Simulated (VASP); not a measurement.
# B3HN3 in VASP: a series of runs

The runs below take B3HN3 through single point, with PBE+D3(BJ).

Program: VASP 6.6.1. These are calculated values, not measurements. Logs are shortened: lines on timing, memory, paths and dates and some standing lists are left out, and cuts for length are marked.

**1. The cell of the first run**

The cell holds a slab with vacuum, 7 atoms: a = 2.506 Å, b = 2.506 Å, c = 25.593 Å, α = 90.00°, β = 90.00°, γ = 120.00°.

**2. Single point, PBE+D3(BJ), collinear spin**

File INCAR:

```
SYSTEM = B3HN3
ALGO     = Normal         ! electronic algorithm
DIPOL    = 0.5 0.5 0.493
EDIFF    = 1E-6           ! SCF threshold, eV
ENCUT    = 520            ! plane-wave cutoff, eV
GGA      = PE             ! functional
IDIPOL   = 3            
ISIF     = 2              ! what is computed and relaxed
ISMEAR   = 0              ! smearing method
ISPIN    = 2              ! spin polarisation
IVDW     = 12             ! dispersion correction
LASPH    = .TRUE.         ! aspherical terms in the spheres
LCHARG   = .FALSE.        ! write CHGCAR
LDIPOL   = .TRUE.       
LORBIT   = 11             ! projections on sites
LREAL    = .FALSE.        ! projectors in reciprocal space
LWAVE    = .FALSE.        ! write WAVECAR
MAGMOM   = 0 0 0 0 0 0 1  ! initial moments
NBANDS   = 26             ! bands
NELM     = 150            ! most SCF steps
PREC     = Accurate       ! precision mode
SIGMA    = 0.05           ! smearing width, eV
```

File KPOINTS:

```
k-points
0
G
  12 12 1
  0 0 0
```

File POSCAR:

```
B3HN3
1.0
    2.5061138137      0.0000000000      0.0000000000
   -1.2530569069      2.1703582275      0.0000000000
    0.0000000000      0.0000000000     25.5926876598
B N H
3 3 1
Direct
    0.6666666667      0.3333333333      0.3321261179
    0.3333333333      0.6666666667      0.4623153589
    0.0000000000      0.0000000000      0.5957030610
    0.3333333333      0.6666666667      0.3322402185
    0.0000000000      0.0000000000      0.4621484498
    0.6666666667      0.3333333333      0.6134930773
    0.6666666667      0.3333333333      0.6564456518
```

Potentials or basis: VASP PAW PBE potentials, release 64 (B, N, H).

Launch:

```
$ cat potpaw_PBE.64/B/POTCAR potpaw_PBE.64/N/POTCAR potpaw_PBE.64/H/POTCAR > POTCAR
$ mpirun -np 1 vasp_std > vasp.out
```

OUTCAR:

```text
SYSTEM = B3HN3
   EDIFF = 1E-6
   ENCUT = 520
   GGA = PE
   ISIF = 2
   ISMEAR = 0
   ISPIN = 2
   IVDW = 12
   LASPH = .TRUE.
   LORBIT = 11
   LREAL = .FALSE.
   NELM = 150
   PREC = Accurate
 IVDW          = 12

 ion  position               nearest neighbor table
   1  0.667  0.333  0.332-   4 1.45   4 1.45   4 1.45
   2  0.333  0.667  0.462-   5 1.45   5 1.45   5 1.45
   3  0.000  0.000  0.596-   6 1.52   6 1.52   6 1.52
   4  0.333  0.667  0.332-   1 1.45   1 1.45   1 1.45
   5  0.000  0.000  0.462-   2 1.45   2 1.45   2 1.45
   6  0.667  0.333  0.613-   7 1.10   3 1.52   3 1.52   3 1.52
   7  0.667  0.333  0.656-   6 1.10

  LATTYP: Found a hexagonal cell.
 ALAT       =     2.5061138137
 C/A-ratio  =    10.2121011105

  Lattice vectors:

 A1 = (   2.5061138137,   0.0000000000,   0.0000000000)
 A2 = (  -1.2530569069,   2.1703582275,   0.0000000000)
 A3 = (   0.0000000000,   0.0000000000,  25.5926876598)

Analysis of symmetry for initial positions (statically):
=====================================================================
 Subroutine PRICEL returns:
 Original cell was already a primitive cell.

 Routine SETGRP: Setting up the symmetry group for a
 hexagonal supercell.

 Subroutine GETGRP returns: Found  6 space group operations
 (whereof  6 operations were pure point group operations)
 out of a pool of 24 trial point group operations.

The static configuration has the point symmetry C_3v.

Analysis of symmetry for dynamics (positions and initial velocities):
=====================================================================
 Subroutine PRICEL returns:
 Original cell was already a primitive cell.

 Routine SETGRP: Setting up the symmetry group for a
 hexagonal supercell.

 Subroutine GETGRP returns: Found  6 space group operations
 (whereof  6 operations were pure point group operations)
 out of a pool of 24 trial point group operations.

The dynamic configuration has the point symmetry C_3v.

Analysis of structural, dynamic, and magnetic symmetry:
=====================================================================
 Subroutine PRICEL returns:
 Original cell was already a primitive cell.

 Routine SETGRP: Setting up the symmetry group for a
 hexagonal supercell.

 Subroutine GETGRP returns: Found  6 space group operations
 (whereof  6 operations were pure point group operations)
 out of a pool of 24 trial point group operations.

The overall configuration has the point symmetry C_3v.

 Subroutine INISYM returns: Found  6 space group operations
 (whereof  6 operations are pure point group operations),
 and found     1 'primitive' translations

----------------------------------------------------------------------------------------

                                     Primitive cell

  volume of cell :     139.2028

  direct lattice vectors                    reciprocal lattice vectors
     2.506113814  0.000000000  0.000000000     0.399024176  0.230376716  0.000000000
    -1.253056907  2.170358227  0.000000000     0.000000000  0.460753431  0.000000000
     0.000000000  0.000000000 25.592687660     0.000000000  0.000000000  0.039073661

  length of vectors
     2.506113814  2.506113814 25.592687660     0.460753431  0.460753431  0.039073661

  position of ions in fractional coordinates (direct lattice)
     0.666666667  0.333333333  0.332126118
     0.333333333  0.666666667  0.462315359
     0.000000000  0.000000000  0.595703061
     0.333333333  0.666666667  0.332240218
     0.000000000  0.000000000  0.462148450
     0.666666667  0.333333333  0.613493077
     0.666666667  0.333333333  0.656445652

  ion indices of the primitive-cell ions
   primitive index   ion index
                 1           1
                 2           2
                 3           3
                 4           4
                 5           5
                 6           6
                 7           7

----------------------------------------------------------------------------------------

 KPOINTS: k-points

Automatic generation of k-mesh.
 Grid dimensions read from file:
 generate k-points for:   12   12    1

 Generating k-lattice:

  Cartesian coordinates                     Fractional coordinates (reciprocal lattice)
     0.033252015  0.019198060  0.000000000     0.083333333  0.000000000  0.000000000
     0.000000000  0.038396119  0.000000000     0.000000000  0.083333333  0.000000000
     0.000000000  0.000000000  0.039073661     0.000000000  0.000000000  1.000000000

  Length of vectors
     0.038396119  0.038396119  0.039073661

  Shift w.r.t. Gamma in fractional coordinates (k-lattice)
     0.000000000  0.000000000  0.000000000

 Subroutine IBZKPT returns following result:
 ===========================================

 Found     19 irreducible k-points:

 Following reciprocal coordinates:
            Coordinates               Weight
  0.000000  0.000000  0.000000      1.000000
  0.083333  0.000000  0.000000      6.000000
  0.166667  0.000000  0.000000      6.000000
  0.250000  0.000000  0.000000      6.000000
  0.333333  0.000000  0.000000      6.000000
  0.416667 -0.000000  0.000000      6.000000
[... 11 lines left out ...]
  0.333333  0.250000  0.000000     12.000000
  0.333333  0.333333  0.000000      2.000000
   k-points           NKPTS =     19   k-points in BZ     NKDIM =     19   number of bands    NBANDS=     26
   number of dos      NEDOS =    301   number of ions     NIONS =      7
   total plane-waves  NPLWV =  76800
   dimension x,y,z NGX =    20 NGY =   20 NGZ =  192
   dimension x,y,z NGXF=    40 NGYF=   40 NGZF=  384
   ions per type =               3   3   1
   NGX,Y,Z   is equivalent  to a cutoff of  13.27, 13.27, 12.47 a.u.
   NGXF,Y,Z  is equivalent  to a cutoff of  26.53, 26.53, 24.94 a.u.
 SYSTEM =  B3HN3
   PREC   = accura    normal or accurate (medium, high low for compatibility)
   ISTART =      0    job   : 0-new  1-cont  2-samecut
   ICHARG =      2    charge: 1-file 2-atom 10-const
   ISPIN  =      2    spin polarized calculation?
   LNONCOLLINEAR =      F non collinear calculations
   LSORBIT =      F    spin-orbit coupling
   LASPH  =      T    aspherical Exc in radial PAW
   ENCUT  =  520.0 eV  38.22 Ry    6.18 a.u.   4.66  4.66 47.59*2*pi/ulx,y,z
   NELM   =    150;   NELMIN=  2; NELMDL= -5     # of ELM steps
   EDIFF  = 0.1E-05   stopping-criterion for ELM
   LREAL  =      F    real-space projection
   EDIFFG = 0.1E-04   stopping-criterion for IOM
   NSW    =      0    number of steps for IOM
   IBRION =     -1    ionic relax: 0-MD 1-quasi-New 2-CG
   NFREE  =      0    steps in history (QN), initial steepest desc. (CG)
   ISIF   =      2    stress and relaxation
   ISYM   =      2    0-nonsym 1-usesym 2-fastsym
   POTIM  = 0.5000    time-step for ionic-motion
   TEBEG  =    0.0;   TEEND  =   0.0 temperature during run
   PSTRESS=    0.0 pullay stress
   NELECT =      25.0000    total number of electrons
   NUPDOWN=      -1.0000    fix difference up-down
   EMIN   =  10.00;   EMAX   =-10.00  energy-range for DOS
   EFERMI =   0.00;   METHOD = LEGACY
   ISMEAR =     0;   SIGMA  =   0.05  broadening in eV -4-tet -1-fermi 0-gaus
   EFERMI_NEDOS =   21; number of points for ismear=-14 and -15
   IALGO  =     38    algorithm
   IMIX   =      4    mixing-type and parameters
     AMIX     =   0.40;   BMIX     =  1.00
     AMIX_MAG =   1.60;   BMIX_MAG =  1.00
  volume/ion in A,a.u.               =      19.89       134.20
  Fermi-wavevector in a.u.,A,eV,Ry     =   0.923646  1.745437 11.607424  0.853122
  Thomas-Fermi vector in A             =   2.049305
   LORBIT       =     11    0 simple, 1 ext, 2 COOP (PROOUT), +10 PAW based schemes
   GGA     = PE    functional components
   LHFCALC =     F    Hartree Fock is set to
   AEXX    =    0.0000 exact exchange contribution
   IVDW    =    12    specifies the selected vdW correction
   LEPSILON=     F    determine dielectric tensor
   LRPA    =     F    only Hartree local field effects (RPA)
 spin polarized calculation
 Gauss-broadening in eV      SIGMA  =   0.05
  energy-cutoff  :      520.00
  volume of cell :      139.20
 maximum number of plane-waves:      3783
 NGX is ok and might be reduce to    20

 number of electron      25.0000002 magnetization       0.5695566

 dipolmoment           0.000000      0.000000     -0.025452 electrons x Angstroem

 Free energy of the ion-electron system (eV)
  ---------------------------------------------------
  ext. energy  EPLUGINS =         0.00000000
  ---------------------------------------------------
  free energy    TOTEN  =       -53.56697855 eV

  energy without entropy =      -53.56528875  energy(sigma->0) =      -53.56613365

 E-fermi :  -0.2693     XC(G=0):  -4.6814

 val. band max:       -0.4174066835   @ k =   0.1667   0.0833   0.0000
 cond. band min:      -0.2615244161   @ k =   0.3333   0.1667   0.0000
 fundamental gap:      0.1558822673
 Fermi energy:        -0.2692827938

 spin component 1

 k-point     1 :       0.0000    0.0000    0.0000
  band No.  band energies     occupation
      1     -22.2073      1.00000
      2     -19.7213      1.00000
      3     -19.5593      1.00000
      4     -11.9673      1.00000
      5      -7.7424      1.00000
      6      -6.7329      1.00000
[... 16 lines left out ...]
     23       7.5224      0.00000
     24       7.6026      0.00000
[... 462 lines left out ...]
      1     -18.5036      1.00000
      2     -16.0182      1.00000
      3     -15.9452      1.00000
      4     -11.0516      1.00000
      5     -10.9603      1.00000
      6      -9.9162      1.00000
[... 16 lines left out ...]
     23      11.8359      0.00000
     24      12.4288      0.00000
 Fermi energy:        -0.2692827938

 spin component 2

 k-point     1 :       0.0000    0.0000    0.0000
  band No.  band energies     occupation
      1     -22.0916      1.00000
      2     -19.7189      1.00000
      3     -19.5529      1.00000
      4     -11.5695      1.00000
      5      -7.7333      1.00000
      6      -6.7178      1.00000
[... 16 lines left out ...]
     23       7.9254      0.00000
     24       7.9254      0.00000
[... 462 lines left out ...]
      1     -18.4568      1.00000
      2     -16.0180      1.00000
      3     -15.9318      1.00000
      4     -10.8395      1.00000
      5     -10.8124      1.00000
      6      -9.9161      1.00000
[... 16 lines left out ...]
     23      11.8524      0.00000
     24      12.5973      0.00000
 [bands above 24 left out]

------------------------ aborting loop because EDIFF is reached ----------------------------------------

 vacuum level on the upper side and lower side of the slab       (xc-potential included)        -0.382         0.447

 Edisp (eV)   -0.75612

 E8    (eV) :    -0.2240

  FORCE on cell =-STRESS in cart. coord.  units (eV):
  Direction    XX          YY          ZZ          XY          YZ          ZX
  --------------------------------------------------------------------------------------
  -------------------------------------------------------------------------------------
  Total       0.86497     0.86497    -0.02228    -0.00000     0.00000     0.00000
  in kB       9.95551     9.95551    -0.25643    -0.00000     0.00000     0.00000
  external pressure =        6.55 kB  Pullay stress =        0.00 kB

 VOLUME and BASIS-vectors are now :
 -----------------------------------------------------------------------------
  energy-cutoff  :      520.00
  volume of cell :      139.20
      direct lattice vectors                 reciprocal lattice vectors
     2.506113814  0.000000000  0.000000000     0.399024176  0.230376716  0.000000000
    -1.253056907  2.170358227  0.000000000     0.000000000  0.460753431  0.000000000
     0.000000000  0.000000000 25.592687660     0.000000000  0.000000000  0.039073661

 POSITION                                       TOTAL-FORCE (eV/Angst)
 -----------------------------------------------------------------------------------
      1.25306      0.72345      8.50000        -0.000000      0.000000      0.055859
     -0.00000      1.44691     11.83189         0.000000     -0.000000      0.007958
      0.00000      0.00000     15.24564         0.000000      0.000000     -0.018680
     -0.00000      1.44691      8.50292         0.000000      0.000000     -0.057593
      0.00000      0.00000     11.82762        -0.000000      0.000000     -0.008021
      1.25306      0.72345     15.70094        -0.000000      0.000000     -0.004194
      1.25306      0.72345     16.80021         0.000000      0.000000      0.024672
 -----------------------------------------------------------------------------------
    total drift:                                0.000001     -0.000001      0.000035

  FREE ENERGIE OF THE ION-ELECTRON SYSTEM (eV)
  ---------------------------------------------------
  free  energy   TOTEN  =       -54.3230992801 eV

  energy  without entropy=      -54.3214094873  energy(sigma->0) =      -54.32225438

 vacuum level on the upper side and lower side of the slab         2.892         3.740

 total charge

# of ion       s       p       d       tot
------------------------------------------
    1        0.743   1.424   0.000   2.167
    2        0.743   1.422   0.000   2.165
    3        0.676   1.326   0.000   2.002
    4        1.225   2.793   0.000   4.019
    5        1.227   2.791   0.000   4.018
    6        1.234   2.753   0.000   3.987
    7        0.575   0.057   0.000   0.632
--------------------------------------------------
tot          6.424  12.566   0.000  18.990

 magnetization (x)

# of ion       s       p       d       tot
------------------------------------------
    1        0.000   0.000   0.000   0.000
    2       -0.000  -0.000   0.000  -0.000
    3        0.051   0.219   0.000   0.270
    4        0.000   0.000   0.000   0.000
    5        0.001   0.007   0.000   0.008
    6        0.004  -0.018   0.000  -0.014
    7        0.031  -0.000   0.000   0.030
--------------------------------------------------
tot          0.087   0.208   0.000   0.295
```

Wall time 6.2 min (1 thread of Oxide Virtual Turin-like, shared host); peak memory 0.32 GiB.

Results:

| Quantity | Value |
| --- | --- |
| Free energy | -54.3231 eV |
| Largest force | 0.058 eV/Å |
| Net moment | 0.57 μB per cell |
| Site moments | B +0.00, -0.00, +0.27; N +0.00, +0.01, -0.01; H +0.03 μB |
| Valence electrons inside the program's atomic spheres | B 2.17, 2.00 (each value once); N 4.02, 3.99 (each value once); H 0.63 |
| Dispersion energy per atom | -0.108 eV |

Forces in eV/Å, atoms in the order of the input:
```
B    0.000  0.000  0.056
B    0.000  0.000  0.008
B    0.000  0.000 -0.019
N    0.000  0.000 -0.058
N    0.000  0.000 -0.008
N    0.000  0.000 -0.004
H    0.000  0.000  0.025
```

Caveat: a moment this small can come from the mesh or the smearing.

**3. Single point, PBE+D3(BJ), collinear spin**

File INCAR:

```
SYSTEM = B3HN3
PREC     = Accurate       ! precision mode
ENCUT    = 520            ! plane-wave cutoff, eV
EDIFF    = 1E-6           ! SCF threshold, eV
ISMEAR   = 0              ! smearing method
SIGMA    = 0.05           ! smearing width, eV
LREAL    = .False.        ! projectors in reciprocal space
LASPH    = .True.         ! aspherical terms in the spheres
NELM     = 150            ! most SCF steps
ALGO     = Normal         ! electronic algorithm
ISIF     = 2              ! what is computed and relaxed
LWAVE    = .False.        ! write WAVECAR
LCHARG   = .False.        ! write CHGCAR
ISPIN    = 2              ! spin polarisation
MAGMOM   = 0 0 0 0 0 0 1  ! initial moments
LORBIT   = 11             ! projections on sites
LDIPOL   = .True.       
IDIPOL   = 3            
DIPOL    = 0.5 0.5 0.470
GGA      = PE             ! functional
IVDW     = 12             ! dispersion correction
NBANDS   = 26             ! bands
```

File KPOINTS:

```
Automatic mesh
0
Gamma
  12 12 1
  0 0 0
```

File POSCAR:

```
B3HN3
1.0
    2.5061138137      0.0000000000      0.0000000000
   -1.2530569069      2.1703582275      0.0000000000
    0.0000000000      0.0000000000     25.5926876598
B N H
3 3 1
Direct
    0.6666666667      0.3333333333      0.3321261179
    0.3333333333      0.6666666667      0.4606974094
    0.0000000000      0.0000000000      0.6003853804
    0.3333333333      0.6666666667      0.3322402185
    0.0000000000      0.0000000000      0.4514770751
    0.6666666667      0.3333333333      0.6007312732
    0.3333333333      0.6666666667      0.5102082395
```

Potentials or basis: VASP PAW PBE potentials, release 64 (B, N, H).

Launch:

```
$ cat potpaw_PBE.64/B/POTCAR potpaw_PBE.64/N/POTCAR potpaw_PBE.64/H/POTCAR > POTCAR
$ mpirun -np 1 vasp_std > vasp.out
```

It took 4.5 min on 1 thread of Oxide Virtual Turin-like, shared host; peak memory 0.33 GiB.

Results (log left out):

```yaml
Free_energy: -54.6794 eV
Largest_force: 0.205 eV/Å
Net_moment: 0.51 μB per cell
Site_moments: B -0.00, -0.01, +0.00; N +0.00, +0.23, +0.01; H +0.09 μB
Valence_electrons_inside_the_program's_atomic_spheres: B 2.17, 2.27 (each value once); N 4.02, 3.94 (each value once); H 0.56
Dispersion_energy_per_atom: -0.113 eV
```

Forces in eV/Å, atoms in the order of the input:
```
B    0.000  0.000  0.081
B    0.000  0.000 -0.056
B    0.000  0.000  0.015
N    0.000  0.000 -0.101
N    0.000  0.000 -0.158
N    0.000  0.000  0.015
H    0.000  0.000  0.205
```

Levels at points of the mesh, in eV from the Fermi level:
Spin up:
```csv
k point,band 9,band 10,band 11,band 12,band 13,band 14,band 15,band 16,band 17,band 18
"(0.00, 0.00, 0.00)",-2.20,-2.20,-2.07,-2.07,-0.66,3.64,4.37,4.79,5.61,6.51
"(0.50, 0.00, 0.00)",-4.85,-4.15,-2.56,-1.64,-1.17,3.19,4.11,7.10,8.05,8.97
```
Spin down:
| k point | band 10 | band 11 | band 12 | band 13 | band 14 | band 15 |
| --- | --- | --- | --- | --- | --- | --- |
| (0.00, 0.00, 0.00) | -2.07 | -1.99 | -1.99 | 0.10 | 3.71 | 4.40 |
| (0.50, 0.00, 0.00) | -3.54 | -2.52 | -1.62 | -0.40 | 3.22 | 4.13 |

Caveat: a moment this small can come from the mesh or the smearing.
